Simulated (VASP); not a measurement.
# CsMg3 in VASP: further runs

The runs below take CsMg3 through single point, with PBE, PBEsol.

All numbers are computed with VASP 6.6.1; they aren't measurements. Logs are shortened: lines on timing, memory, paths and dates and some standing lists are left out, and cuts for length are marked.

## 1. The cell of the first run

It takes space group Pmm2 (No. 25, orthorhombic). The conventional cell has a = 3.753 Å, b = 4.901 Å, c = 8.435 Å, α = 90.00°, β = 90.00°, γ = 90.00°. Within 5.0 Å of Cs (site symmetry mm2) lie 4 Cs at 3.75 to 4.90 Å and 10 Mg at 4.05 to 4.82 Å. Mg (site symmetry mm2) has 8 Mg at 3.05 to 3.75 Å within 4.0 Å. Mg (site symmetry mm2) has 6 Mg at 3.05 to 3.75 Å and 4 Cs at 4.05 Å within 4.1 Å. Mg (site symmetry mm2) has 8 Mg at 3.15 to 3.75 Å and 2 Cs at 4.09 Å within 4.1 Å.

## 2. Single point, PBE

Input file INCAR:

```
SYSTEM = CsMg3
  PREC = Accurate
  ENCUT = 600
  EDIFF = 1E-6
  ISMEAR = 0
  SIGMA = 0.1
  LREAL = .FALSE.
  LASPH = .TRUE.
  NELM = 120
  ALGO = Normal
  ISIF = 2
  LWAVE = .FALSE.
  LCHARG = .FALSE.
  GGA = PE
  NBANDS = 16
  GGA_COMPAT = .FALSE.
```

Input file KPOINTS:

```
Automatic mesh
0
G
  4 4 2
  0 0 0
```

Input file POSCAR:

```
CsMg3
1.0
    3.7526040000      0.0000000000      0.0000000000
    0.0000000000      4.9007570000      0.0000000000
    0.0000000000      0.0000000000      8.4345170000
Cs Mg
1 3
Direct
    0.5000000000      0.0000000000      0.1375930000
    0.0000000000      0.0000000000      0.6641890000
    0.0000000000      0.5000000000      0.4491800000
    0.5000000000      0.5000000000      0.7490380000
```

Potentials or basis: VASP PAW PBE potentials, release 64 (Cs_sv, Mg).

On the command line:

```
> cat potpaw_PBE.64/Cs_sv/POTCAR potpaw_PBE.64/Mg/POTCAR > POTCAR
> mpirun -np 1 vasp_std > vasp.out
```

OUTCAR:

```text
SYSTEM = CsMg3
   PREC = Accurate
   ENCUT = 600
   EDIFF = 1E-6
   ISMEAR = 0
   LREAL = .FALSE.
   LASPH = .TRUE.
   NELM = 120
   ISIF = 2
   GGA = PE

 ion  position               nearest neighbor table
   1  0.500  0.000  0.138-
   2  0.000  0.000  0.664-   3 3.05   3 3.05   4 3.17   4 3.17   4 3.17   4 3.17
   3  0.000  0.500  0.449-   2 3.05   2 3.05   4 3.15   4 3.15
   4  0.500  0.500  0.749-   3 3.15   3 3.15   2 3.17   2 3.17   2 3.17   2 3.17

  LATTYP: Found a simple orthorhombic cell.
 ALAT       =     3.7526040000
 B/A-ratio  =     1.3059616735
 C/A-ratio  =     2.2476437695

  Lattice vectors:

 A1 = (   3.7526040000,   0.0000000000,   0.0000000000)
 A2 = (   0.0000000000,   4.9007570000,   0.0000000000)
 A3 = (   0.0000000000,   0.0000000000,   8.4345170000)

Analysis of symmetry for initial positions (statically):
=====================================================================
 Subroutine PRICEL returns:
 Original cell was already a primitive cell.

 Routine SETGRP: Setting up the symmetry group for a
 simple orthorhombic supercell.

 Subroutine GETGRP returns: Found  4 space group operations
 (whereof  4 operations were pure point group operations)
 out of a pool of  8 trial point group operations.

The static configuration has the point symmetry C_2v.

Analysis of symmetry for dynamics (positions and initial velocities):
=====================================================================
 Subroutine PRICEL returns:
 Original cell was already a primitive cell.

 Routine SETGRP: Setting up the symmetry group for a
 simple orthorhombic supercell.

 Subroutine GETGRP returns: Found  4 space group operations
 (whereof  4 operations were pure point group operations)
 out of a pool of  8 trial point group operations.

The dynamic configuration has the point symmetry C_2v.

 Subroutine INISYM returns: Found  4 space group operations
 (whereof  4 operations are pure point group operations),
 and found     1 'primitive' translations

----------------------------------------------------------------------------------------

                                     Primitive cell

  volume of cell :     155.1158

  direct lattice vectors                    reciprocal lattice vectors
     3.752604000  0.000000000  0.000000000     0.266481622  0.000000000  0.000000000
     0.000000000  4.900757000  0.000000000     0.000000000  0.204050109  0.000000000
     0.000000000  0.000000000  8.434517000     0.000000000  0.000000000  0.118560434

  length of vectors
     3.752604000  4.900757000  8.434517000     0.266481622  0.204050109  0.118560434

  position of ions in fractional coordinates (direct lattice)
     0.500000000  0.000000000  0.137593000
     0.000000000  0.000000000  0.664189000
     0.000000000  0.500000000  0.449180000
     0.500000000  0.500000000  0.749038000

  ion indices of the primitive-cell ions
   primitive index   ion index
                 1           1
                 2           2
                 3           3
                 4           4

----------------------------------------------------------------------------------------

 KPOINTS: Automatic mesh

Automatic generation of k-mesh.
 Grid dimensions read from file:
 generate k-points for:    4    4    2

 Generating k-lattice:

  Cartesian coordinates                     Fractional coordinates (reciprocal lattice)
     0.066620405  0.000000000  0.000000000     0.250000000  0.000000000  0.000000000
     0.000000000  0.051012527  0.000000000     0.000000000  0.250000000  0.000000000
     0.000000000  0.000000000  0.059280217     0.000000000  0.000000000  0.500000000

  Length of vectors
     0.066620405  0.051012527  0.059280217

  Shift w.r.t. Gamma in fractional coordinates (k-lattice)
     0.000000000  0.000000000  0.000000000

 Subroutine IBZKPT returns following result:
 ===========================================

 Found     18 irreducible k-points:

 Following reciprocal coordinates:
            Coordinates               Weight
  0.000000  0.000000  0.000000      1.000000
  0.250000  0.000000  0.000000      2.000000
  0.500000  0.000000  0.000000      1.000000
  0.000000  0.250000  0.000000      2.000000
  0.250000  0.250000  0.000000      4.000000
  0.500000  0.250000  0.000000      2.000000
[... 10 lines left out ...]
  0.250000  0.500000  0.500000      2.000000
  0.500000  0.500000  0.500000      1.000000
   k-points           NKPTS =     18   k-points in BZ     NKDIM =     18   number of bands    NBANDS=     16
   number of dos      NEDOS =    301   number of ions     NIONS =      4
   total plane-waves  NPLWV =  84000
   dimension x,y,z NGX =    30 NGY =   40 NGZ =   70
   dimension x,y,z NGXF=    60 NGYF=   80 NGZF=  140
   ions per type =               1   3
   NGX,Y,Z   is equivalent  to a cutoff of  13.29, 13.57, 13.80 a.u.
   NGXF,Y,Z  is equivalent  to a cutoff of  26.58, 27.14, 27.59 a.u.
 SYSTEM =  CsMg3
   PREC   = accura    normal or accurate (medium, high low for compatibility)
   ISTART =      0    job   : 0-new  1-cont  2-samecut
   ICHARG =      2    charge: 1-file 2-atom 10-const
   ISPIN  =      1    spin polarized calculation?
   LNONCOLLINEAR =      F non collinear calculations
   LSORBIT =      F    spin-orbit coupling
   LASPH  =      T    aspherical Exc in radial PAW
   ENCUT  =  600.0 eV  44.10 Ry    6.64 a.u.   7.49  9.79 16.85*2*pi/ulx,y,z
   NELM   =    120;   NELMIN=  2; NELMDL= -5     # of ELM steps
   EDIFF  = 0.1E-05   stopping-criterion for ELM
   LREAL  =      F    real-space projection
   EDIFFG = 0.1E-04   stopping-criterion for IOM
   NSW    =      0    number of steps for IOM
   IBRION =     -1    ionic relax: 0-MD 1-quasi-New 2-CG
   NFREE  =      0    steps in history (QN), initial steepest desc. (CG)
   ISIF   =      2    stress and relaxation
   ISYM   =      2    0-nonsym 1-usesym 2-fastsym
   POTIM  = 0.5000    time-step for ionic-motion
   TEBEG  =    0.0;   TEEND  =   0.0 temperature during run
   PSTRESS=    0.0 pullay stress
   NELECT =      15.0000    total number of electrons
   NUPDOWN=      -1.0000    fix difference up-down
   EMIN   =  10.00;   EMAX   =-10.00  energy-range for DOS
   EFERMI =   0.00;   METHOD = LEGACY
   ISMEAR =     0;   SIGMA  =   0.10  broadening in eV -4-tet -1-fermi 0-gaus
   EFERMI_NEDOS =   21; number of points for ismear=-14 and -15
   IALGO  =     38    algorithm
   IMIX   =      4    mixing-type and parameters
     AMIX     =   0.40;   BMIX     =  1.00
     AMIX_MAG =   1.60;   BMIX_MAG =  1.00
  volume/ion in A,a.u.               =      38.78       261.69
  Fermi-wavevector in a.u.,A,eV,Ry     =   0.751427  1.419990  7.682419  0.564642
  Thomas-Fermi vector in A             =   1.848405
   LORBIT       =      0    0 simple, 1 ext, 2 COOP (PROOUT), +10 PAW based schemes
   GGA     = PE    functional components
   LHFCALC =     F    Hartree Fock is set to
   AEXX    =    0.0000 exact exchange contribution
   IVDW    =     0    specifies the selected vdW correction
   LEPSILON=     F    determine dielectric tensor
   LRPA    =     F    only Hartree local field effects (RPA)
 non-spin polarized calculation
 Gauss-broadening in eV      SIGMA  =   0.10
  energy-cutoff  :      600.00
  volume of cell :      155.12
 maximum number of plane-waves:      5216
 NGX is ok and might be reduce to    30
   NGX = 15   NGY = 19   NGZ = 33

 number of electron      14.9999999 magnetization

 Free energy of the ion-electron system (eV)
  ---------------------------------------------------
  ext. energy  EPLUGINS =         0.00000000
  ---------------------------------------------------
  free energy    TOTEN  =        -4.29469838 eV

  energy without entropy =       -4.26980667  energy(sigma->0) =       -4.28225252

 E-fermi :   1.6702     XC(G=0):  -7.3941

 val. band max:        1.6682291946   @ k =   0.5000   0.2500   0.5000
 cond. band min:       1.6756810799   @ k =   0.5000   0.2500   0.0000
 fundamental gap:      0.0074518852
 Fermi energy:         1.6702396672

 k-point     1 :       0.0000    0.0000    0.0000
  band No.  band energies     occupation
      1     -21.5881      2.00000
      2      -8.4358      2.00000
      3      -8.3221      2.00000
      4      -7.6865      2.00000
      5      -4.0476      2.00000
      6      -0.7402      2.00000
[... 8 lines left out ...]
     15       6.5565      0.00000
     16       7.1522      0.00000

 k-point     2 :       0.2500    0.0000    0.0000
  band No.  band energies     occupation
      1     -21.4981      2.00000
      2      -8.5536      2.00000
      3      -8.3064      2.00000
      4      -8.2134      2.00000
      5      -3.3785      2.00000
      6      -0.2349      2.00000
[... 8 lines left out ...]
     15       5.4904      0.00000
     16       5.5849      0.00000

 k-point     3 :       0.5000    0.0000    0.0000
  band No.  band energies     occupation
      1     -21.4044      2.00000
      2      -9.2696      2.00000
      3      -8.1693      2.00000
      4      -8.0991      2.00000
      5      -1.6370      2.00000
      6      -1.1744      2.00000
[... 8 lines left out ...]
     15       5.1689      0.00000
     16       5.3693      0.00000

 k-point     4 :       0.0000    0.2500    0.0000
  band No.  band energies     occupation
      1     -21.5832      2.00000
      2      -8.4514      2.00000
      3      -8.4139      2.00000
      4      -7.6802      2.00000
      5      -3.6580      2.00000
      6      -0.6798      2.00000
[... 8 lines left out ...]
     15       6.2342      0.00000
     16       6.8617      0.00000
[... 210 lines left out ...]
 k-point    16 :       0.0000    0.5000    0.5000
  band No.  band energies     occupation
      1     -21.5782      2.00000
      2      -8.5716      2.00000
      3      -8.3957      2.00000
      4      -7.6738      2.00000
      5      -2.8474      2.00000
      6      -1.9515      2.00000
[... 8 lines left out ...]
     15       7.0897      0.00000
     16       7.1264      0.00000

 k-point    17 :       0.2500    0.5000    0.5000
  band No.  band energies     occupation
      1     -21.4888      2.00000
      2      -8.5255      2.00000
      3      -8.4374      2.00000
      4      -8.2724      2.00000
      5      -2.1979      2.00000
      6      -1.3398      2.00000
[... 8 lines left out ...]
     15       5.5650      0.00000
     16       6.7119      0.00000

 k-point    18 :       0.5000    0.5000    0.5000
  band No.  band energies     occupation
      1     -21.3956      2.00000
      2      -9.2340      2.00000
      3      -8.2941      2.00000
      4      -8.1419      2.00000
      5      -0.5022      2.00000
      6      -0.0046      2.00000
[... 8 lines left out ...]
     15       4.4782      0.00000
     16       4.9964      0.00000

------------------------ aborting loop because EDIFF is reached ----------------------------------------

  FORCE on cell =-STRESS in cart. coord.  units (eV):
  Direction    XX          YY          ZZ          XY          YZ          ZX
  --------------------------------------------------------------------------------------
  -------------------------------------------------------------------------------------
  Total       -1.5724485      0.8919135      0.5584925      0.0000000      0.0000000      0.0000000
  in kB      -16.2416782      9.2124935      5.7686184      0.0000000      0.0000000      0.0000000
  external PRESSURE =      -0.4201887 kB  Pullay stress =       0.0000000 kB

 VOLUME and BASIS-vectors are now :
 -----------------------------------------------------------------------------
  energy-cutoff  :      600.00
  volume of cell :      155.12
      direct lattice vectors                 reciprocal lattice vectors
     3.752604000  0.000000000  0.000000000     0.266481622  0.000000000  0.000000000
     0.000000000  4.900757000  0.000000000     0.000000000  0.204050109  0.000000000
     0.000000000  0.000000000  8.434517000     0.000000000  0.000000000  0.118560434

 POSITION                                       TOTAL-FORCE (eV/Angst)
 -----------------------------------------------------------------------------------
      1.87630      0.00000      1.16053         0.000000      0.000000     -0.014919
      0.00000      0.00000      5.60211         0.000000      0.000000      0.093135
      0.00000      2.45038      3.78862         0.000000      0.000000     -0.249979
      1.87630      2.45038      6.31777         0.000000      0.000000      0.171763
 -----------------------------------------------------------------------------------
    total drift:                                0.000000     -0.000000      0.000108

  FREE ENERGIE OF THE ION-ELECTRON SYSTEM (eV)
  ---------------------------------------------------
  free  energy   TOTEN  =        -4.2946983769 eV

  energy  without entropy=       -4.2698066717  energy(sigma->0) =       -4.28225252
```

Run time: 50 s. Hardware: 1 thread of Intel Xeon (Emerald Rapids), shared host; peak memory 0.3 GiB.

Results:

```
Free energy            : -4.2947 eV
Pressure               : 0.0 GPa
Largest force          : 0.250 eV/Å
Band gap on the k mesh : zero (an odd number of electrons rules out a gap without spin polarisation)
```

Forces on the atoms (eV/Å):
```
Cs   0.000  0.000 -0.015
Mg   0.000  0.000  0.093
Mg   0.000  0.000 -0.250
Mg   0.000  0.000  0.172
```

Levels at points of the mesh, in eV from the Fermi level:
| k point | band 6 | band 7 | band 8 | band 9 | band 10 | band 11 |
| --- | --- | --- | --- | --- | --- | --- |
| (0.00, 0.00, 0.00) | -2.41 | -1.24 | -0.03 | 0.79 | 1.93 | 2.01 |
| (0.50, 0.00, 0.00) | -2.84 | -0.91 | 0.35 | 1.26 | 1.67 | 1.73 |
| (0.00, 0.50, 0.00) | -3.78 | -1.96 | -0.26 | 0.38 | 1.17 | 2.83 |
| (0.50, 0.50, 0.00) | -1.58 | -1.34 | -1.04 | 0.04 | 0.41 | 0.45 |
| (0.00, 0.00, 0.50) | -3.13 | -0.14 | 0.13 | 0.77 | 1.21 | 1.76 |
| (0.50, 0.00, 0.50) | -2.71 | -0.49 | -0.42 | 1.04 | 1.94 | 2.46 |
| (0.00, 0.50, 0.50) | -3.62 | -1.69 | -1.04 | 0.19 | 1.84 | 2.77 |
| (0.50, 0.50, 0.50) | -1.67 | -1.50 | -0.89 | -0.51 | 0.96 | 1.43 |

Caveat: the k points lie up to 0.42 Å⁻¹ apart, too coarse for converged energies and pressures of a metal; spin-orbit coupling is left out, which moves the levels of the heavy elements.

## 3. Single point, PBEsol

This run uses another cell than the first one, of 38.62 Å³/atom.

Input file INCAR:

```
SYSTEM = CsMg3
ALGO     = Normal         ! electronic algorithm
EDIFF    = 1E-6           ! SCF threshold, eV
ENCUT    = 600            ! plane-wave cutoff, eV
GGA      = PS             ! functional
GGA_COMPAT= .FALSE.      
ISIF     = 2              ! what is computed and relaxed
ISMEAR   = 1              ! smearing method
LASPH    = .TRUE.         ! aspherical terms in the spheres
LCHARG   = .FALSE.        ! write CHGCAR
LREAL    = .FALSE.        ! projectors in reciprocal space
LWAVE    = .FALSE.        ! write WAVECAR
NBANDS   = 16             ! bands
NELM     = 120            ! most SCF steps
PREC     = Accurate       ! precision mode
SIGMA    = 0.22           ! smearing width, eV
```

Input file KPOINTS:

```
k-points
0
G
  1 1 1
  0 0 0
```

Input file POSCAR:

```
CsMg3
1.0
    3.7472845724     -0.0056649248     -0.0262332922
   -0.0073981747      4.8243811184      0.0315033586
   -0.0589630958      0.0542193000      8.5461567918
Cs Mg
1 3
Direct
    0.5000000000      0.0000000000      0.1375930000
    0.0000000000      0.0000000000      0.6641890000
    0.0000000000      0.5000000000      0.4491800000
    0.5000000000      0.5000000000      0.7490380000
```

Potentials or basis: VASP PAW PBE potentials, release 64 (Cs_sv, Mg).

On the command line:

```
> cat potpaw_PBE.64/Cs_sv/POTCAR potpaw_PBE.64/Mg/POTCAR > POTCAR
> mpirun -np 1 vasp_gam > vasp.out
```

Wall time 14 s (1 thread of Intel Xeon 8481C, shared host); peak memory 0.26 GiB.

Results (log left out):

* Free energy: -5.9263 eV
* Pressure: 0.8 GPa
* Largest force: 1.656 eV/Å
* Band gap on the k mesh: zero (an odd number of electrons rules out a gap without spin polarisation)

Forces on the atoms (eV/Å):
```
Cs  -0.014  0.016 -0.073
Mg  -0.010 -0.022  0.501
Mg  -0.012  0.030 -1.656
Mg   0.036 -0.024  1.227
```

Stress tensor (GPa, compression positive):
```
-8.82  0.03  0.20
 0.03  2.06 -0.27
 0.20 -0.27  9.21
```

Levels at points of the mesh, in eV from the Fermi level:
```
           k point  band 5  band 6  band 7  band 8  band 9  band 10  band 11  band 12
(0.00, 0.00, 0.00)   -5.79   -1.94   -0.13   -0.02    1.06     2.89     3.48     3.57
```

Caveat: the k points lie up to 1.68 Å⁻¹ apart, too coarse for converged energies and pressures of a metal; the PAW data sets were made with another functional, which shifts forces and pressure a little; spin-orbit coupling is left out, which moves the levels of the heavy elements.

The gap in the log of VASP goes by the Fermi energy; the results here count the filled bands.